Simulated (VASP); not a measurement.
# TiO2 (I4/m) in VASP: further runs

Runs on TiO2. Level: r2SCAN. Tasks: single point.

Program: VASP 6.6.1. These are calculated values, not measurements. Logs are shortened: lines on timing, memory, paths and dates and some standing lists are left out, and cuts for length are marked.

## 1. The cell of the first run

Symmetry: I4/m, No. 87, tetragonal system. The conventional cell has a = 8.524 Å, b = 8.524 Å, c = 3.687 Å, α = 90.00°, β = 90.00°, γ = 90.00°. Ti (site symmetry m) has 6 O at 1.75 to 2.25 Å within 2.3 Å. O (site symmetry m) has 4 Ti at 1.91 to 2.25 Å and 5 O at 2.58 to 2.59 Å within 2.6 Å. O (site symmetry m) has 2 Ti at 1.75 to 1.79 Å within 2.3 Å.

## 2. Single point, r2SCAN (equal strain along all axes, cell held: -2.0 %, then relaxed in part)

POSCAR reads:

```
TiO2
1.0
   -4.2619246992      4.2619246992      1.8432622413
    4.2619246992     -4.2619246992      1.8432622413
    4.2619246992      4.2619246992     -1.8432622413
Ti O
4 8
Direct
    0.2925816266      0.0107400472      0.3033216738
    0.0107400472      0.7074183734      0.7181584206
    0.9892599528      0.2925816266      0.2818415794
    0.7074183734      0.9892599528      0.6966783262
    0.4994284410      0.1511821606      0.6506106016
    0.1663083689      0.8422511856      0.0085595545
    0.1511821606      0.5005715590      0.6517537196
    0.1577488144      0.1663083689      0.3240571833
    0.8422511856      0.8336916311      0.6759428167
    0.8488178394      0.4994284410      0.3482462804
    0.8336916311      0.1577488144      0.9914404455
    0.5005715590      0.8488178394      0.3493893984
```

INCAR.step1 reads:

```
PREC = Accurate
ENCUT = 520
ISMEAR = 0
SIGMA = 0.02
LREAL = F
LASPH = T
NELM = 100
NBANDS = 60
GGA = PE
ALGO = Normal
EDIFF = 1E-4
LWAVE = T
LCHARG = F
```

INCAR.step2 reads:

```
PREC = Accurate
ENCUT = 520
EDIFF = 1E-6
ISMEAR = 0
SIGMA = 0.02
LREAL = F
LASPH = T
NELM = 100
ALGO = Normal
ISIF = 2
LWAVE = F
LCHARG = F
METAGGA = R2SCAN
LMIXTAU = T
NBANDS = 60
ISTART = 1
```

KPOINTS reads:

```
Automatic mesh
0
Gamma
  8 8 8
```

Potentials or basis: VASP PAW PBE potentials, release 64 (Ti_sv, O).

Launch:

```console
$ cat potpaw_PBE.64/Ti_sv/POTCAR potpaw_PBE.64/O/POTCAR > POTCAR
$ cp INCAR.step1 INCAR
$ mpirun -np 1 vasp_std > vasp.out
$ cp INCAR.step2 INCAR
$ mpirun -np 1 vasp_std > vasp.out
```

OUTCAR:

```text
PREC = Accurate
   ENCUT = 520
   EDIFF = 1E-6
   ISMEAR = 0
   LREAL = F
   LASPH = T
   NELM = 100
   ISIF = 2
   METAGGA = R2SCAN
   ISTART = 1

 ion  position               nearest neighbor table
   1  0.293  0.011  0.303-   8 1.75   6 1.79  10 1.91  10 1.91   5 2.13  12 2.25
   2  0.011  0.707  0.718-   6 1.75   9 1.79   5 1.91   5 1.91   7 2.13  10 2.25
   3  0.989  0.293  0.282-  11 1.75   8 1.79  12 1.91  12 1.91  10 2.13   7 2.25
   4  0.707  0.989  0.697-   9 1.75  11 1.79   7 1.91   7 1.91  12 2.13   5 2.25
   5  0.499  0.151  0.651-   2 1.91   2 1.91   1 2.13   4 2.25
   6  0.166  0.842  0.009-   2 1.75   1 1.79
   7  0.151  0.501  0.652-   4 1.91   4 1.91   2 2.13   3 2.25
   8  0.158  0.166  0.324-   1 1.75   3 1.79
   9  0.842  0.834  0.676-   4 1.75   2 1.79
  10  0.849  0.499  0.348-   1 1.91   1 1.91   3 2.13   2 2.25
  11  0.834  0.158  0.991-   3 1.75   4 1.79
  12  0.501  0.849  0.349-   3 1.91   3 1.91   4 2.13   1 2.25

  LATTYP: Found a body centered tetragonal cell.
 ALAT       =     8.5238493984
 C/A-ratio  =     0.4324952624

  Lattice vectors:

 A1 = (  -4.2619246992,   4.2619246992,   1.8432622413)
 A2 = (   4.2619246992,  -4.2619246992,   1.8432622413)
 A3 = (   4.2619246992,   4.2619246992,  -1.8432622413)

Analysis of symmetry for initial positions (statically):
=====================================================================
 Subroutine PRICEL returns:
 Original cell was already a primitive cell.

 Routine SETGRP: Setting up the symmetry group for a
 body centered tetragonal supercell.

 Subroutine GETGRP returns: Found  8 space group operations
 (whereof  8 operations were pure point group operations)
 out of a pool of 16 trial point group operations.

The static configuration has the point symmetry C_4h.

Analysis of symmetry for dynamics (positions and initial velocities):
=====================================================================
 Subroutine PRICEL returns:
 Original cell was already a primitive cell.

 Routine SETGRP: Setting up the symmetry group for a
 body centered tetragonal supercell.

 Subroutine GETGRP returns: Found  8 space group operations
 (whereof  8 operations were pure point group operations)
 out of a pool of 16 trial point group operations.

The dynamic configuration has the point symmetry C_4h.

 Subroutine INISYM returns: Found  8 space group operations
 (whereof  8 operations are pure point group operations),
 and found     1 'primitive' translations

----------------------------------------------------------------------------------------

                                     Primitive cell

  volume of cell :     133.9241

  direct lattice vectors                    reciprocal lattice vectors
    -4.261924699  4.261924699  1.843262241     0.000000000  0.117317887  0.271258201
     4.261924699 -4.261924699  1.843262241     0.117317887  0.000000000  0.271258201
     4.261924699  4.261924699 -1.843262241     0.117317887  0.117317887  0.000000000

  length of vectors
     6.302826348  6.302826348  6.302826348     0.295541026  0.295541026  0.165912547

  position of ions in fractional coordinates (direct lattice)
     0.292581627  0.010740047  0.303321674
     0.010740047  0.707418373  0.718158421
     0.989259953  0.292581627  0.281841579
     0.707418373  0.989259953  0.696678326
     0.499428441  0.151182161  0.650610602
     0.166308369  0.842251186  0.008559555
     0.151182161  0.500571559  0.651753720
     0.157748814  0.166308369  0.324057183
     0.842251186  0.833691631  0.675942817
     0.848817839  0.499428441  0.348246280
     0.833691631  0.157748814  0.991440445
     0.500571559  0.848817839  0.349389398

  ion indices of the primitive-cell ions
   primitive index   ion index
                 1           1
                 2           2
                 3           3
                 4           4
                 5           5
                 6           6
                 7           7
                 8           8
                 9           9
                10          10
                11          11
                12          12

----------------------------------------------------------------------------------------

 KPOINTS: Automatic mesh

Automatic generation of k-mesh.
 Grid dimensions read from file:
 generate k-points for:    8    8    8

 Generating k-lattice:

  Cartesian coordinates                     Fractional coordinates (reciprocal lattice)
     0.000000000  0.014664736  0.033907275     0.125000000 -0.000000000  0.000000000
     0.014664736  0.000000000  0.033907275    -0.000000000  0.125000000  0.000000000
     0.014664736  0.014664736  0.000000000     0.000000000  0.000000000  0.125000000

  Length of vectors
     0.036942628  0.036942628  0.020739068

  Shift w.r.t. Gamma in fractional coordinates (k-lattice)
     0.000000000  0.000000000  0.000000000

 Subroutine IBZKPT returns following result:
 ===========================================

 Found     78 irreducible k-points:

 Following reciprocal coordinates:
            Coordinates               Weight
  0.000000  0.000000  0.000000      1.000000
  0.125000  0.000000  0.000000      8.000000
  0.250000  0.000000  0.000000      8.000000
  0.375000  0.000000  0.000000      8.000000
  0.500000  0.000000  0.000000      4.000000
  0.125000  0.125000  0.000000      8.000000
[... 16 lines left out ...]
 -0.375000  0.250000  0.000000      8.000000
 -0.250000  0.375000  0.000000      8.000000
 [... further k-points ...]
   k-points           NKPTS =     78   k-points in BZ     NKDIM =     78   number of bands    NBANDS=     60
   number of dos      NEDOS =    301   number of ions     NIONS =     12
   total plane-waves  NPLWV = 110592
   dimension x,y,z NGX =    48 NGY =   48 NGZ =   48
   dimension x,y,z NGXF=    96 NGYF=   96 NGZF=   96
   ions per type =               4   8
   NGX,Y,Z   is equivalent  to a cutoff of  12.66, 12.66, 12.66 a.u.
   NGXF,Y,Z  is equivalent  to a cutoff of  25.32, 25.32, 25.32 a.u.
 SYSTEM =  unknown system
   PREC   = accura    normal or accurate (medium, high low for compatibility)
   ISTART =      1    job   : 0-new  1-cont  2-samecut
   ICHARG =      0    charge: 1-file 2-atom 10-const
   ISPIN  =      1    spin polarized calculation?
   LNONCOLLINEAR =      F non collinear calculations
   LSORBIT =      F    spin-orbit coupling
   LASPH  =      T    aspherical Exc in radial PAW
   ENCUT  =  520.0 eV  38.22 Ry    6.18 a.u.  11.72 11.72 11.72*2*pi/ulx,y,z
   NELM   =    100;   NELMIN=  2; NELMDL=  0     # of ELM steps
   EDIFF  = 0.1E-05   stopping-criterion for ELM
   LREAL  =      F    real-space projection
   EDIFFG = 0.1E-04   stopping-criterion for IOM
   NSW    =      0    number of steps for IOM
   IBRION =     -1    ionic relax: 0-MD 1-quasi-New 2-CG
   NFREE  =      0    steps in history (QN), initial steepest desc. (CG)
   ISIF   =      2    stress and relaxation
   ISYM   =      2    0-nonsym 1-usesym 2-fastsym
   POTIM  = 0.5000    time-step for ionic-motion
   TEBEG  =    0.0;   TEEND  =   0.0 temperature during run
   PSTRESS=    0.0 pullay stress
   NELECT =      96.0000    total number of electrons
   NUPDOWN=      -1.0000    fix difference up-down
   EMIN   =  10.00;   EMAX   =-10.00  energy-range for DOS
   EFERMI =   0.00;   METHOD = LEGACY
   ISMEAR =     0;   SIGMA  =   0.02  broadening in eV -4-tet -1-fermi 0-gaus
   EFERMI_NEDOS =   21; number of points for ismear=-14 and -15
   IALGO  =     38    algorithm
   IMIX   =      4    mixing-type and parameters
     AMIX     =   0.40;   BMIX     =  1.00
     AMIX_MAG =   1.60;   BMIX_MAG =  1.00
  volume/ion in A,a.u.               =      11.16        75.31
  Fermi-wavevector in a.u.,A,eV,Ry     =   1.465140  2.768712 29.206731  2.146634
  Thomas-Fermi vector in A             =   2.581032
   LORBIT       =      0    0 simple, 1 ext, 2 COOP (PROOUT), +10 PAW based schemes
   METAGGA = R2SCAN    functional components
   LHFCALC =     F    Hartree Fock is set to
   AEXX    =    0.0000 exact exchange contribution
   IVDW    =     0    specifies the selected vdW correction
   LEPSILON=     F    determine dielectric tensor
   LRPA    =     F    only Hartree local field effects (RPA)
 non-spin polarized calculation
 Gauss-broadening in eV      SIGMA  =   0.02
  energy-cutoff  :      520.00
  volume of cell :      133.92
 maximum number of plane-waves:      3631
   NGX = 23   NGY = 23   NGZ = 23

 number of electron      95.9999999 magnetization

 Free energy of the ion-electron system (eV)
  ---------------------------------------------------
  ext. energy  EPLUGINS =         0.00000000
  ---------------------------------------------------
  free energy    TOTEN  =      -138.72334942 eV

  energy without entropy =     -138.72334942  energy(sigma->0) =     -138.72334942

 E-fermi :   3.4742     XC(G=0): -11.4702

 val. band max:        3.3202526754   @ k =   0.5000   0.5000   0.5000
 cond. band min:       5.5317507720   @ k =   0.0000   0.0000   0.0000
 fundamental gap:      2.2114980966
 Fermi energy:         3.4742488763

 k-point     1 :       0.0000    0.0000    0.0000
  band No.  band energies     occupation
      1     -54.9875      2.00000
      2     -54.9602      2.00000
      3     -54.9602      2.00000
      4     -54.9373      2.00000
      5     -30.4633      2.00000
      6     -30.4477      2.00000
[... 52 lines left out ...]
     59       8.8579      0.00000
     60       8.9165      0.00000

 k-point     2 :       0.1250    0.0000    0.0000
  band No.  band energies     occupation
      1     -54.9850      2.00000
      2     -54.9596      2.00000
      3     -54.9596      2.00000
      4     -54.9386      2.00000
      5     -30.4551      2.00000
      6     -30.4466      2.00000
[... 1375 lines left out ...]
     59       8.5946      0.00000
     60       8.7760      0.00000

 k-point    24 :      -0.2500    0.3750    0.0000
  band No.  band energies     occupation
      1     -54.9827      2.00000
      2     -54.9619      2.00000
      3     -54.9574      2.00000
      4     -54.9408      2.00000
      5     -30.4470      2.00000
      6     -30.4325      2.00000
[... 52 lines left out ...]
     59       8.5993      0.00000
     60       8.7803      0.00000

 [... further k-points ...]
[... 5 lines left out ...]
  --------------------------------------------------------------------------------------
  -------------------------------------------------------------------------------------
  Total       11.9481100     11.9481100     13.9213113      0.0000400      0.0000000      0.0000000
  in kB      142.9391293    142.9391293    166.5451790      0.0004791      0.0000000      0.0000000
  external PRESSURE =     150.8078125 kB  Pullay stress =       0.0000000 kB

 VOLUME and BASIS-vectors are now :
 -----------------------------------------------------------------------------
  energy-cutoff  :      520.00
  volume of cell :      133.92
      direct lattice vectors                 reciprocal lattice vectors
    -4.261924699  4.261924699  1.843262241     0.000000000  0.117317887  0.271258201
     4.261924699 -4.261924699  1.843262241     0.117317887  0.000000000  0.271258201
     4.261924699  4.261924699 -1.843262241     0.117317887  0.117317887  0.000000000

 POSITION                                       TOTAL-FORCE (eV/Angst)
 -----------------------------------------------------------------------------------
      0.09155      2.49392      0.00000        -0.026213      0.138838     -0.000000
      6.02993      0.09155      0.00000        -0.138838     -0.026213      0.000000
     -1.76800      4.17038      1.84326         0.138838      0.026213     -0.000000
      4.17038      1.76800      1.84326         0.026213     -0.138838      0.000000
      1.28865      4.25705      0.00000        -0.012518      0.005561      0.000000
      2.91730     -2.84434      1.84326         0.017526      0.040202     -0.000000
      4.26680      1.28865      0.00000        -0.005561     -0.012518     -0.000000
      1.41759      1.34463      0.00000         0.040202     -0.017526     -0.000000
      2.84434      2.91730      1.84326        -0.040202      0.017526      0.000000
     -0.00487      2.97327      1.84326         0.005561      0.012518     -0.000000
      1.34463      7.10626      0.00000        -0.017526     -0.040202     -0.000000
      2.97327      0.00487      1.84326         0.012518     -0.005561     -0.000000
 -----------------------------------------------------------------------------------
    total drift:                                0.000000      0.000000     -0.000000

  FREE ENERGIE OF THE ION-ELECTRON SYSTEM (eV)
  ---------------------------------------------------
  free  energy   TOTEN  =      -138.7233494166 eV

  energy  without entropy=     -138.7233494166  energy(sigma->0) =     -138.72334942
```

It took 2.1 h on 1 thread of Oxide Virtual Turin-like, shared host; peak memory 0.62 GiB.

Results:

```yaml
Free_energy: -138.7233 eV
Pressure: 15.1 GPa
Largest_force: 0.141 eV/Å
Band_gap_on_the_k_mesh: 2.21 eV (least direct gap 3.02 eV)
```

Forces in eV/Å, atoms in the order of the input:
```
Ti  -0.026  0.139  0.000
Ti  -0.139 -0.026  0.000
Ti   0.139  0.026  0.000
Ti   0.026 -0.139  0.000
O   -0.013  0.006  0.000
O    0.018  0.040  0.000
O   -0.006 -0.013  0.000
O    0.040 -0.018  0.000
O   -0.040  0.018  0.000
O    0.006  0.013  0.000
O   -0.018 -0.040  0.000
O    0.013 -0.006  0.000
```

Levels at points of the mesh, in eV from the valence-band top:
| k point | band 44 | band 45 | band 46 | band 47 | band 48 | band 49 | band 50 | band 51 | band 52 | band 53 |
| --- | --- | --- | --- | --- | --- | --- | --- | --- | --- | --- |
| (0.00, 0.00, 0.00) | -1.24 | -1.09 | -1.05 | -1.05 | -0.81 | 2.21 | 3.70 | 3.70 | 3.80 | 4.07 |
| (0.50, 0.00, 0.00) | -1.14 | -0.85 | -0.83 | -0.77 | -0.40 | 3.52 | 3.88 | 3.93 | 4.05 | 4.21 |
| (0.50, 0.50, 0.00) | -1.37 | -1.19 | -1.04 | -1.02 | -0.75 | 2.89 | 3.17 | 3.44 | 3.99 | 4.29 |
| (0.50, 0.50, 0.50) | -1.35 | -1.27 | -1.27 | -1.22 | 0.00 | 3.51 | 3.51 | 3.63 | 3.78 | 3.89 |

Caveat: the cell differs from its parent crystal (equal strain along all axes, cell held: -2.0 %, then relaxed in part); the cell stands under pressure; the PAW data sets were made with another functional, which shifts forces and pressure a little. A k mesh can miss the band edges.

[end of part 1 of 2]
